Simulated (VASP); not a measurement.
Wanted: the native input for a VASP 6.6.1 run.

```yaml
Task: single point
Functional: PBE
Dispersion: D3(BJ)
Potentials_or_basis: VASP PAW PBE potentials, release 64 (C)
Cutoff: 520 eV
k_mesh: 15 × 15 × 15
Occupations: gaussian, width 0.05 eV
Spin: no spin polarisation
Dipole_correction: no
Further_INCAR_settings: ALGO = Normal; EDIFF = 1e-06; NBANDS = 11
```

The structure of C lies in POSCAR:

```
C
1.0
    1.2324984681      0.7115833223      3.3613878357
   -1.2324984681      0.7115833223      3.3613878357
    0.0000000000     -1.4231666447      3.3613878357
C
2
Direct
    0.1759383971      0.1759383971      0.1337788930
    0.8240616029      0.8240616029      0.8662211070
```

This cell differs from its parent crystal: atoms displaced along several vibrational modes.

The input as run:

INCAR

```
SYSTEM = C
PREC     = Accurate       ! precision mode
ENCUT    = 520            ! plane-wave cutoff, eV
EDIFF    = 1E-6           ! SCF threshold, eV
ISMEAR   = 0              ! smearing method
SIGMA    = 0.05           ! smearing width, eV
LREAL    = .FALSE.        ! projectors in reciprocal space
LASPH    = .TRUE.         ! aspherical terms in the spheres
NELM     = 100            ! most SCF steps
ALGO     = Normal         ! electronic algorithm
ISIF     = 2              ! what is computed and relaxed
LWAVE    = .FALSE.        ! write WAVECAR
LCHARG   = .FALSE.        ! write CHGCAR
GGA      = PE             ! functional
IVDW     = 12             ! dispersion correction
NBANDS   = 11             ! bands
```

KPOINTS

```
Automatic mesh
0
G
  15 15 15
  0 0 0
```

Potentials or basis: VASP PAW PBE potentials, release 64 (C).

The run is started by

```bash
$ cat potpaw_PBE.64/C/POTCAR > POTCAR
$ mpirun -np 1 vasp_std > vasp.out
```

Results of the run:

```
Pressure                   : 5.4 GPa
Largest force              : 5.585 eV/Å
Dispersion energy per atom : -0.156 eV
```

Caveat: the cell differs from its parent crystal (atoms displaced along several vibrational modes); the stress differs along the axes, from -2 to 20 GPa; forces of over 1 eV/Å act on the atoms, so gaps and moduli don't describe the material at rest.

Wall time 96 s on 1 thread of Intel(R) Xeon(R) 6975P-C (Granite Rapids), with other jobs on the host, peak memory 0.27 GiB.
